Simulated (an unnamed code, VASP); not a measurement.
# HfN in VASP and in the unnamed code

Contents of INCAR:

```
SYSTEM = HfN
  PREC = Accurate
  ENCUT = 600
  EDIFF = 1E-6
  ISMEAR = -1
  SIGMA = 0.05
  LREAL = .False.
  LASPH = .True.
  NELM = 120
  ALGO = Normal
  ISIF = 2
  LWAVE = .False.
  LCHARG = .False.
  NBANDS = 14
  GGA_COMPAT = .False.
```

Contents of KPOINTS:

```
Automatic mesh
0
Gamma
  10 10 10
  0 0 0
```

POSCAR

```
HfN
1.0
    0.0000000000      2.2709408328      2.2709408328
    2.2709408328      0.0000000000      2.2709408328
    2.2709408328      2.2709408328      0.0000000000
Hf N
1 1
Direct
    0.0000000000      0.0000000000      0.0000000000
    0.5000000000      0.5000000000      0.5000000000
```

File input.yaml:

```yaml
crystal:
  lattice:
    - [0.0, 2.2709408328, 2.2709408328]
    - [2.2709408328, 0.0, 2.2709408328]
    - [2.2709408328, 2.2709408328, 0.0]
  atoms:
    - { symbol: Hf, position: [0.0, 0.0, 0.0] }
    - { symbol: "N", position: [0.5, 0.5, 0.5] }
kpoints:
  mp_grid: { grid: [10, 10, 10] }
scf:
  occupations: { method: fermi_dirac, width: 0.05 }
hamiltonian:
  xc: lda
  pseudopotentials: { kind: all_electron, lapw: { basis_error: 0.001 } }
output:
  forces: true
  stress: true
  eigenvalues: true
```

Change from the starting cell: volume scaled by 1.02.

Alike in both runs: task single point; functional LDA; k mesh 10 × 10 × 10; occupations fermi-dirac, width 0.05 eV; no spin polarisation.

|  | VASP | unnamed code |
| --- | --- | --- |
| version | VASP 6.6.1 | unnamed code |
| potentials or method | VASP PAW LDA potentials, release 64 (Hf_pv, N), cutoff 600 eV | all-electron LAPW, scalar-relativistic |

|  | VASP | unnamed code | unnamed code less VASP |
| --- | --- | --- | --- |
| gap on the k mesh at the Fermi level (eV) | none | none | - |
| pressure (GPa) | -14.6 | -13.2 | +1.39 |

LDA's correlation is that of Perdew and Zunger in VASP and of Perdew and Wang (1992) in the unnamed code. A gap of «none» marks a metal or a gap that the smearing closes. The unnamed code ran all-electron here, and VASP with PAW potentials.

Spin-orbit coupling is off throughout.

Run times:

|  | VASP | unnamed code |
| --- | --- | --- |
| wall time | not given | 14 s |
| run on | 1 core | 1 thread |
| processor | Intel Xeon Platinum 8259CL (Skylake/Cascade Lake) | AMD EPYC 7R13 (Zen 3) |
| launch command | `mpirun -np 1 vasp_std > vasp.out` | `dft run input.yaml --threads 1 --pin off --max-ram 3072MiB --backend cpu --events-out ev --progress --plain --runs-dir out` |

Each run was timed once on a host shared with other jobs, which can slow it. A run may also have computed things that aren't shown. The unnamed code was a development build. These times show the scale of the cost.
